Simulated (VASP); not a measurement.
# SrBeCl (P4/nmm) in VASP: further runs

SrBeCl is run at these levels: LDA; tasks: single point.

All numbers are computed with VASP 6.6.1; they aren't measurements. Logs are shortened: lines on timing, memory, paths and dates and some standing lists are left out, and cuts for length are marked.

## Step 1: The cell of the first run

The structure is tetragonal, space group P4/nmm (No. 129). Conventional cell: a = 4.088 Å, b = 4.088 Å, c = 6.931 Å, α = 90.00°, β = 90.00°, γ = 90.00°. Sr (site symmetry 4mm) has 4 Be at 2.49 Å and 5 Cl at 3.07 to 3.08 Å within 3.3 Å. Within 4.1 Å of Cl (site symmetry 4mm) lie 6 Sr at 3.07 to 3.86 Å and 4 Be at 3.18 Å and 8 Cl at 3.54 to 4.09 Å. Within 3.3 Å of Be (site symmetry -4m2) lie 4 Sr at 2.49 Å and 4 Be at 2.89 Å and 4 Cl at 3.18 Å.

## Step 2: Single point, LDA

Input file INCAR:

```
SYSTEM = SrBeCl
PREC     = Accurate       ! precision mode
ENCUT    = 600            ! plane-wave cutoff, eV
EDIFF    = 1E-6           ! SCF threshold, eV
ISMEAR   = -1             ! smearing method
SIGMA    = 0.1            ! smearing width, eV
LREAL    = .False.        ! projectors in reciprocal space
LASPH    = .True.         ! aspherical terms in the spheres
NELM     = 120            ! most SCF steps
ALGO     = Normal         ! electronic algorithm
ISIF     = 2              ! what is computed and relaxed
LWAVE    = .False.        ! write WAVECAR
LCHARG   = .False.        ! write CHGCAR
NBANDS   = 28             ! bands
GGA_COMPAT= .False.
```

Input file KPOINTS:

```
regular mesh
0
Gamma
  5 5 3
  0 0 0
```

Input file POSCAR:

```
SrBeCl
1.0
    4.0875310000      0.0000000000      0.0000000000
    0.0000000000      4.0875310000      0.0000000000
    0.0000000000      0.0000000000      6.9313780000
Sr Cl Be
2 2 2
Direct
    0.2500000000      0.2500000000      0.2040000000
    0.7500000000      0.7500000000      0.7960000000
    0.2500000000      0.2500000000      0.6478000000
    0.7500000000      0.7500000000      0.3522000000
    0.7500000000      0.2500000000      0.0000000000
    0.2500000000      0.7500000000      0.0000000000
```

Potentials or basis: VASP PAW LDA potentials, release 64 (Sr_sv, Cl, Be).

The run is started by

```sh
$ cat potpaw_LDA.64/Sr_sv/POTCAR potpaw_LDA.64/Cl/POTCAR potpaw_LDA.64/Be/POTCAR > POTCAR
$ mpirun -np 1 vasp_std > vasp.out
```

OUTCAR:

```text
SYSTEM = SrBeCl
   PREC = Accurate
   ENCUT = 600
   EDIFF = 1E-6
   ISMEAR = -1
   LREAL = .False.
   LASPH = .True.
   NELM = 120
   ISIF = 2

 ion  position               nearest neighbor table
   1  0.250  0.250  0.204-   5 2.49   6 2.49   6 2.49   5 2.49   4 3.07   4 3.07   4 3.07   4 3.07
                             3 3.08   3 3.86   2 4.04   2 4.04   2 4.04   2 4.04   2 5.02   2 5.02
   2  0.750  0.750  0.796-   5 2.49   6 2.49   5 2.49   6 2.49   3 3.07   3 3.07   3 3.07   3 3.07
                             4 3.08   4 3.86   1 4.04   1 4.04   1 4.04   1 4.04   1 5.02   1 5.02
   3  0.250  0.250  0.648-   2 3.07   2 3.07   2 3.07   2 3.07   1 3.08   1 3.86
   4  0.750  0.750  0.352-   1 3.07   1 3.07   1 3.07   1 3.07   2 3.08   2 3.86
   5  0.750  0.250  0.000-   1 2.49   2 2.49   2 2.49   1 2.49
   6  0.250  0.750  0.000-   1 2.49   2 2.49   1 2.49   2 2.49

  LATTYP: Found a simple tetragonal cell.
 ALAT       =     4.0875310000
 C/A-ratio  =     1.6957371088

  Lattice vectors:

 A1 = (   4.0875310000,   0.0000000000,   0.0000000000)
 A2 = (   0.0000000000,   4.0875310000,   0.0000000000)
 A3 = (   0.0000000000,   0.0000000000,   6.9313780000)

Analysis of symmetry for initial positions (statically):
=====================================================================
 Subroutine PRICEL returns:
 Original cell was already a primitive cell.

 Routine SETGRP: Setting up the symmetry group for a
 simple tetragonal supercell.

 Subroutine GETGRP returns: Found 16 space group operations
 (whereof  4 operations were pure point group operations)
 out of a pool of 16 trial point group operations.

The static configuration has the point symmetry C_2h.
 The point group associated with its full space group is D_4h.

Analysis of symmetry for dynamics (positions and initial velocities):
=====================================================================
 Subroutine PRICEL returns:
 Original cell was already a primitive cell.

 Routine SETGRP: Setting up the symmetry group for a
 simple tetragonal supercell.

 Subroutine GETGRP returns: Found 16 space group operations
 (whereof  4 operations were pure point group operations)
 out of a pool of 16 trial point group operations.

The dynamic configuration has the point symmetry C_2h.
 The point group associated with its full space group is D_4h.

 Subroutine INISYM returns: Found 16 space group operations
 (whereof  4 operations are pure point group operations),
 and found     1 'primitive' translations

----------------------------------------------------------------------------------------

                                     Primitive cell

  volume of cell :     115.8088

  direct lattice vectors                    reciprocal lattice vectors
     4.087531000  0.000000000  0.000000000     0.244646463  0.000000000  0.000000000
     0.000000000  4.087531000  0.000000000     0.000000000  0.244646463  0.000000000
     0.000000000  0.000000000  6.931378000     0.000000000  0.000000000  0.144271457

  length of vectors
     4.087531000  4.087531000  6.931378000     0.244646463  0.244646463  0.144271457

  position of ions in fractional coordinates (direct lattice)
     0.250000000  0.250000000  0.204000000
     0.750000000  0.750000000  0.796000000
     0.250000000  0.250000000  0.647800000
     0.750000000  0.750000000  0.352200000
     0.750000000  0.250000000  0.000000000
     0.250000000  0.750000000  0.000000000

  ion indices of the primitive-cell ions
   primitive index   ion index
                 1           1
                 2           2
                 3           3
                 4           4
                 5           5
                 6           6

----------------------------------------------------------------------------------------

 KPOINTS: regular mesh

Automatic generation of k-mesh.
 Grid dimensions read from file:
 generate k-points for:    5    5    3

 Generating k-lattice:

  Cartesian coordinates                     Fractional coordinates (reciprocal lattice)
     0.048929293  0.000000000  0.000000000     0.200000000  0.000000000  0.000000000
     0.000000000  0.048929293  0.000000000     0.000000000  0.200000000  0.000000000
     0.000000000  0.000000000  0.048090486     0.000000000  0.000000000  0.333333333

  Length of vectors
     0.048929293  0.048929293  0.048090486

  Shift w.r.t. Gamma in fractional coordinates (k-lattice)
     0.000000000  0.000000000  0.000000000

 Subroutine IBZKPT returns following result:
 ===========================================

 Found     12 irreducible k-points:

 Following reciprocal coordinates:
            Coordinates               Weight
  0.000000  0.000000  0.000000      1.000000
  0.200000  0.000000  0.000000      4.000000
  0.400000  0.000000  0.000000      4.000000
  0.200000  0.200000  0.000000      4.000000
  0.400000  0.200000  0.000000      8.000000
  0.400000  0.400000  0.000000      4.000000
  0.000000  0.000000  0.333333      2.000000
  0.200000  0.000000  0.333333      8.000000
  0.400000  0.000000  0.333333      8.000000
  0.200000  0.200000  0.333333      8.000000
  0.400000  0.200000  0.333333     16.000000
  0.400000  0.400000  0.333333      8.000000
   k-points           NKPTS =     12   k-points in BZ     NKDIM =     12   number of bands    NBANDS=     28
   number of dos      NEDOS =    301   number of ions     NIONS =      6
   total plane-waves  NPLWV =  72576
   dimension x,y,z NGX =    36 NGY =   36 NGZ =   56
   dimension x,y,z NGXF=    72 NGYF=   72 NGZF=  112
   ions per type =               2   2   2
   NGX,Y,Z   is equivalent  to a cutoff of  14.64, 14.64, 13.43 a.u.
   NGXF,Y,Z  is equivalent  to a cutoff of  29.28, 29.28, 26.86 a.u.
 SYSTEM =  SrBeCl
   PREC   = accura    normal or accurate (medium, high low for compatibility)
   ISTART =      0    job   : 0-new  1-cont  2-samecut
   ICHARG =      2    charge: 1-file 2-atom 10-const
   ISPIN  =      1    spin polarized calculation?
   LNONCOLLINEAR =      F non collinear calculations
   LSORBIT =      F    spin-orbit coupling
   LASPH  =      T    aspherical Exc in radial PAW
   ENCUT  =  600.0 eV  44.10 Ry    6.64 a.u.   8.16  8.16 13.84*2*pi/ulx,y,z
   NELM   =    120;   NELMIN=  2; NELMDL= -5     # of ELM steps
   EDIFF  = 0.1E-05   stopping-criterion for ELM
   LREAL  =      F    real-space projection
   EDIFFG = 0.1E-04   stopping-criterion for IOM
   NSW    =      0    number of steps for IOM
   IBRION =     -1    ionic relax: 0-MD 1-quasi-New 2-CG
   NFREE  =      0    steps in history (QN), initial steepest desc. (CG)
   ISIF   =      2    stress and relaxation
   ISYM   =      2    0-nonsym 1-usesym 2-fastsym
   POTIM  = 0.5000    time-step for ionic-motion
   TEBEG  =    0.0;   TEEND  =   0.0 temperature during run
   PSTRESS=    0.0 pullay stress
   NELECT =      38.0000    total number of electrons
   NUPDOWN=      -1.0000    fix difference up-down
   EMIN   =  10.00;   EMAX   =-10.00  energy-range for DOS
   EFERMI =   0.00;   METHOD = LEGACY
   ISMEAR =    -1;   SIGMA  =   0.10  broadening in eV -4-tet -1-fermi 0-gaus
   EFERMI_NEDOS =   21; number of points for ismear=-14 and -15
   IALGO  =     38    algorithm
   IMIX   =      4    mixing-type and parameters
     AMIX     =   0.40;   BMIX     =  1.00
     AMIX_MAG =   1.60;   BMIX_MAG =  1.00
  volume/ion in A,a.u.               =      19.30       130.25
  Fermi-wavevector in a.u.,A,eV,Ry     =   1.129160  2.133803 17.347458  1.275002
  Thomas-Fermi vector in A             =   2.265852
   LORBIT       =      0    0 simple, 1 ext, 2 COOP (PROOUT), +10 PAW based schemes
   GGA     = CA    functional components
   LHFCALC =     F    Hartree Fock is set to
   AEXX    =    0.0000 exact exchange contribution
   IVDW    =     0    specifies the selected vdW correction
   LEPSILON=     F    determine dielectric tensor
   LRPA    =     F    only Hartree local field effects (RPA)
 non-spin polarized calculation
  energy-cutoff  :      600.00
  volume of cell :      115.81
 maximum number of plane-waves:      3894
 NGX is ok and might be reduce to    36

 number of electron      38.0000005 magnetization

 Free energy of the ion-electron system (eV)
  ---------------------------------------------------
  ext. energy  EPLUGINS =         0.00000000
  ---------------------------------------------------
  free energy    TOTEN  =       -16.11854896 eV

  energy without entropy =      -16.00269327  energy(sigma->0) =      -16.06062112

 E-fermi :   4.2793     XC(G=0):  -9.9210

 val. band max:        4.2768085778   @ k =   0.4000   0.2000   0.3333
 cond. band min:       4.2960619656   @ k =   0.4000   0.4000   0.3333
 fundamental gap:      0.0192533878
 Fermi energy:         4.2793419839

 k-point     1 :       0.0000    0.0000    0.0000
  band No.  band energies     occupation
      1     -30.3546      2.00000
      2     -30.3239      2.00000
      3     -13.0525      2.00000
      4     -12.7429      2.00000
      5     -12.7429      2.00000
      6     -12.6030      2.00000
[... 20 lines left out ...]
     27       8.5669      0.00000
     28       9.3141      0.00000

 k-point     2 :       0.2000    0.0000    0.0000
  band No.  band energies     occupation
      1     -30.3473      2.00000
      2     -30.3225      2.00000
      3     -13.0317      2.00000
      4     -12.9708      2.00000
      5     -12.8086      2.00000
      6     -12.7176      2.00000
[... 20 lines left out ...]
     27       8.9480      0.00000
     28       9.6413      0.00000

 k-point     3 :       0.4000    0.0000    0.0000
  band No.  band energies     occupation
      1     -30.3326      2.00000
      2     -30.3230      2.00000
      3     -13.2246      2.00000
      4     -13.2120      2.00000
      5     -12.7549      2.00000
      6     -12.6627      2.00000
[... 244 lines left out ...]
      3     -13.2069      2.00000
      4     -13.1566      2.00000
      5     -12.7795      2.00000
      6     -12.7091      2.00000
[... 20 lines left out ...]
     27       9.6551      0.00000
     28       9.7673      0.00000

 k-point    12 :       0.4000    0.4000    0.3333
  band No.  band energies     occupation
      1     -30.3183      2.00000
      2     -30.3157      2.00000
      3     -13.0361      2.00000
      4     -12.9579      2.00000
      5     -12.9482      2.00000
      6     -12.8077      2.00000
[... 20 lines left out ...]
     27       9.7136      0.00000
     28      10.1239      0.00000

------------------------ aborting loop because EDIFF is reached ----------------------------------------

  FORCE on cell =-STRESS in cart. coord.  units (eV):
  Direction    XX          YY          ZZ          XY          YZ          ZX
  --------------------------------------------------------------------------------------
  -------------------------------------------------------------------------------------
  Total        7.5952751      7.5952751     15.8066121      0.0000000      0.0000000      0.0000000
  in kB      105.0781432    105.0781432    218.6793007      0.0000000      0.0000000      0.0000000
  external PRESSURE =     142.9451957 kB  Pullay stress =       0.0000000 kB

 VOLUME and BASIS-vectors are now :
 -----------------------------------------------------------------------------
  energy-cutoff  :      600.00
  volume of cell :      115.81
      direct lattice vectors                 reciprocal lattice vectors
     4.087531000  0.000000000  0.000000000     0.244646463  0.000000000  0.000000000
     0.000000000  4.087531000  0.000000000     0.000000000  0.244646463  0.000000000
     0.000000000  0.000000000  6.931378000     0.000000000  0.000000000  0.144271457

 POSITION                                       TOTAL-FORCE (eV/Angst)
 -----------------------------------------------------------------------------------
      1.02188      1.02188      1.41400        -0.000000     -0.000000      5.718150
      3.06565      3.06565      5.51738         0.000000      0.000000     -5.718150
      1.02188      1.02188      4.49015         0.000000      0.000000     -0.204167
      3.06565      3.06565      2.44123        -0.000000      0.000000      0.204167
      3.06565      1.02188      0.00000         0.000000      0.000000      0.000000
      1.02188      3.06565      0.00000         0.000000      0.000000      0.000000
 -----------------------------------------------------------------------------------
    total drift:                                0.000000      0.000000      0.000000

  FREE ENERGIE OF THE ION-ELECTRON SYSTEM (eV)
  ---------------------------------------------------
  free  energy   TOTEN  =       -16.1185489629 eV

  energy  without entropy=      -16.0026932712  energy(sigma->0) =      -16.06062112
```

Wall time 68 s (1 thread of Intel Xeon (Emerald Rapids), shared host); peak memory 0.23 GiB.

Results:

- Free energy: -16.1185 eV
- Pressure: 14.3 GPa
- Largest force: 5.718 eV/Å
- Band gap on the k mesh: zero (bands 19 and 20 overlap by 0.92 eV)

Forces on the atoms (eV/Å):
```
Sr   0.000  0.000  5.718
Sr   0.000  0.000 -5.718
Cl   0.000  0.000 -0.204
Cl   0.000  0.000  0.204
Be   0.000  0.000  0.000
Be   0.000  0.000  0.000
```

Levels at points of the mesh, in eV from the Fermi level:
| k point | band 17 | band 18 | band 19 | band 20 | band 21 | band 22 |
| --- | --- | --- | --- | --- | --- | --- |
| (0.00, 0.00, 0.00) | -3.10 | -1.30 | -0.42 | -0.42 | -0.32 | 0.44 |

Caveat: the stress differs along the axes, from 11 to 22 GPa; forces of over 1 eV/Å act on the atoms, so gaps and moduli don't describe the material at rest.

## Step 3: Single point, LDA

Input file INCAR:

```
ALGO = Normal
EDIFF = 1E-6
ENCUT = 600
GGA_COMPAT = F
ISIF = 2
ISMEAR = -1
LASPH = T
LCHARG = F
LREAL = F
LWAVE = F
NBANDS = 28
NELM = 120
PREC = Accurate
SIGMA = 0.1
```

Input file KPOINTS:

```
k-points
0
Gamma
  5 5 3
```

POSCAR is that of step 2.

Potentials or basis: VASP PAW LDA potentials, release 64 (Sr_sv, Cl, Be).

The run is started by

```sh
$ cat potpaw_LDA.64/Sr_sv/POTCAR potpaw_LDA.64/Cl/POTCAR potpaw_LDA.64/Be/POTCAR > POTCAR
$ mpirun -np 1 vasp_std > vasp.out
```

Run time: 34 s. Hardware: 1 thread of Intel Xeon 8481C, shared host; peak memory 0.23 GiB.

The run converged. Its results:

- Free energy: -16.1185 eV
- Pressure: 14.3 GPa
- Largest force: 5.718 eV/Å
- Band gap on the k mesh: zero (bands 19 and 20 overlap by 0.92 eV)

Forces in eV/Å, atoms in the order of the input:
```
Sr   0.000  0.000  5.718
Sr   0.000  0.000 -5.718
Cl   0.000  0.000 -0.204
Cl   0.000  0.000  0.204
Be   0.000  0.000  0.000
Be   0.000  0.000  0.000
```

Stress tensor (GPa, compression positive):
```
10.51  0.00  0.00
 0.00 10.51  0.00
 0.00  0.00 21.87
```

Levels at points of the mesh, in eV from the Fermi level:
```tsv
k point	band 15	band 16	band 17	band 18	band 19	band 20	band 21	band 22	band 23	band 24
(0.00, 0.00, 0.00)	-3.78	-3.78	-3.10	-1.30	-0.42	-0.42	-0.32	0.44	3.67	3.82
```

Caveat: the stress differs along the axes, from 11 to 22 GPa; forces of over 1 eV/Å act on the atoms, so gaps and moduli don't describe the material at rest.
